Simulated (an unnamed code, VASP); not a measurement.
## BiSe3: VASP beside the unnamed code

File INCAR:

```
SYSTEM = BiSe3
PREC = Accurate ; ENCUT = 600
EDIFF = 1E-6 ; ISMEAR = 0
SIGMA = 0.1 ; LREAL = .False.
LASPH = .True. ; NELM = 80
ALGO = Normal ; ISIF = 3
LWAVE = .False. ; LCHARG = .False.
GGA = PE ; IBRION = 2
NSW = 90 ; EDIFFG = -0.04
```

KPOINTS

```
Automatic mesh
0
Gamma
  4 4 4
  0 0 0
```

POSCAR

```
BiSe3
1.0
    0.0000000000      3.9082015700      3.9082015700
    3.9082015700      0.0000000000      3.9082015700
    3.9082015700      3.9082015700      0.0000000000
Bi Se
1 3
Direct
    0.5000000000      0.5000000000      0.5000000000
    0.2500000000      0.2500000000      0.2500000000
    0.7500000000      0.7500000000      0.7500000000
    0.0000000000      0.0000000000      0.0000000000
```

Input for the unnamed code:

```yaml
crystal:
  lattice:
    - [0.0, 3.90820157, 3.90820157]
    - [3.90820157, 0.0, 3.90820157]
    - [3.90820157, 3.90820157, 0.0]
  atoms:
    - { symbol: Bi, position: [0.5, 0.5, 0.5] }
    - { symbol: Se, position: [0.25, 0.25, 0.25] }
    - { symbol: Se, position: [0.75, 0.75, 0.75] }
    - { symbol: Se, position: [0.0, 0.0, 0.0] }
basis:
  ecutwfc: 420
kpoints:
  mp_grid: { grid: [4, 4, 4] }
hamiltonian:
  xc: pbe
scf:
  occupations: { method: gaussian, width: 0.1 }
  lower_state_search: "off"
output:
  forces: true
  stress: true
  eigenvalues: true
relax:
  adjacent_minimum: "off"
  f_tol: 0.04
  max_steps: 70
  cell: { stress_tol: 0.4 }
```

Alike in both runs: task relaxation of cell and atoms; functional PBE; k mesh 4 × 4 × 4; occupations gaussian, width 0.1 eV; no spin polarisation.

|  | VASP | unnamed code |
| --- | --- | --- |
| version | VASP 6.6.1 | unnamed code |
| potentials or method | VASP PAW PBE potentials, release 64 (Bi_d, Se), cutoff 600 eV | scalar-relativistic, plane waves, PAW |
| valence electrons in the cell | 33 | 63 |

```tsv
	VASP	unnamed code	unnamed code less VASP
gap on the k mesh at the Fermi level, each at its own relaxed structure (eV)	none	none	-
relaxed volume (Å³/atom)	23.34	23.35	+0.008
relaxed cell length with the largest relative difference (Å)	5.092	5.092	+0.0006
```

A gap of «none» marks a metal or a gap that the smearing closes. VASP's potentials hold 33 valence electrons a cell and the unnamed code's 63, so a difference there can come from the potentials and not from the codes.

Spin-orbit coupling is off throughout. Noted on VASP's run: the volume moved by over 15 %.

Cost of the runs:

|  | VASP | unnamed code |
| --- | --- | --- |
| wall time | not given | 25 s |
| run on | 1 core | 1 thread |
| processor | Intel Xeon 6455B | Arm Neoverse N1 |
| launch command | `mpirun -np 1 vasp_std > vasp.out` | `dft run input.yaml --threads 1 --pin off --max-ram 2560MiB --backend cpu --events-out ev --progress --plain --runs-dir out` |

Each time is that of a single run on a shared host, so it is rough. The unnamed code's time covers its whole relaxation, of 6 steps. The unnamed code was a development build.
